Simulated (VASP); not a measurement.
Set up this calculation in VASP 6.6.1, as the native input.

```yaml
Task: single point
Functional: PBE
Potentials_or_basis: VASP PAW PBE potentials, release 64 (K_sv, Ta_pv, O)
Cutoff: 520 eV
k_mesh: 6 × 6 × 6
Occupations: gaussian, width 0.01 eV
Spin: no spin polarisation
Dipole_correction: no
k_mesh_for_the_DOS: 9 × 9 × 9
Occupations_for_the_DOS: tetrahedron
Further_INCAR_settings: ALGO = Normal; EDIFF = 1e-06; NBANDS = 27
```

KTaO3:

```
K Ta O
1.0
     3.98830    0.00000    0.00000
     0.00000    3.98830    0.00000
     0.00000    0.00000    3.98830
K Ta O
1 1 3
Direct
  0.50000 0.50000 0.50000
  0.00000 0.00000 0.00000
  0.50000 0.00000 0.00000
  0.00000 0.50000 0.00000
  0.00000 0.00000 0.50000
```

These files were run (other wordings do the same):

POSCAR

```
KTaO3
1.0
    3.9883000000      0.0000000000      0.0000000000
    0.0000000000      3.9883000000      0.0000000000
    0.0000000000      0.0000000000      3.9883000000
K Ta O
1 1 3
Direct
    0.5000000000      0.5000000000      0.5000000000
    0.0000000000      0.0000000000      0.0000000000
    0.5000000000      0.0000000000      0.0000000000
    0.0000000000      0.5000000000      0.0000000000
    0.0000000000      0.0000000000      0.5000000000
```

INCAR.step1

```
SYSTEM = KTaO3
PREC = Accurate
ENCUT = 520
EDIFF = 1E-6
ISMEAR = 0
SIGMA = 0.01
LREAL = .False.
LASPH = .True.
NELM = 120
ALGO = Normal
ISIF = 2
LWAVE = .False.
LCHARG = .True.
LMAXMIX = 4
GGA = PE
NBANDS = 27
GGA_COMPAT = .False.
NEDOS = 2001
LORBIT = 11
```

KPOINTS.step1

```
regular mesh
0
Gamma
  6 6 6
  0 0 0
```

INCAR.step2

```
SYSTEM = KTaO3
PREC = Accurate
ENCUT = 520
EDIFF = 1E-6
ISMEAR = -5
SIGMA = 0.01
LREAL = .False.
LASPH = .True.
NELM = 120
ALGO = Normal
ISIF = 2
LWAVE = .False.
LCHARG = .False.
LMAXMIX = 4
GGA = PE
LORBIT = 11
NBANDS = 27
NEDOS = 1001
ICHARG = 11
GGA_COMPAT = .False.
```

KPOINTS.step2

```
regular mesh
0
Gamma
  9 9 9
  0 0 0
```

Potentials or basis: VASP PAW PBE potentials, release 64 (K_sv, Ta_pv, O).

Launch:

```sh
$ cat potpaw_PBE.64/K_sv/POTCAR potpaw_PBE.64/Ta_pv/POTCAR potpaw_PBE.64/O/POTCAR > POTCAR
$ cp INCAR.step1 INCAR
$ cp KPOINTS.step1 KPOINTS
$ mpirun -np 1 vasp_std > vasp.out
$ cp INCAR.step2 INCAR
$ cp KPOINTS.step2 KPOINTS
$ mpirun -np 1 vasp_std > vasp.out
```

Results of the run:

The valence electrons inside the program's atomic spheres are K 7.62; Ta 8.76; O 5.08.

It took 65 s on 1 thread of Intel Xeon 8481C (shared host), peak memory 0.2 GiB.
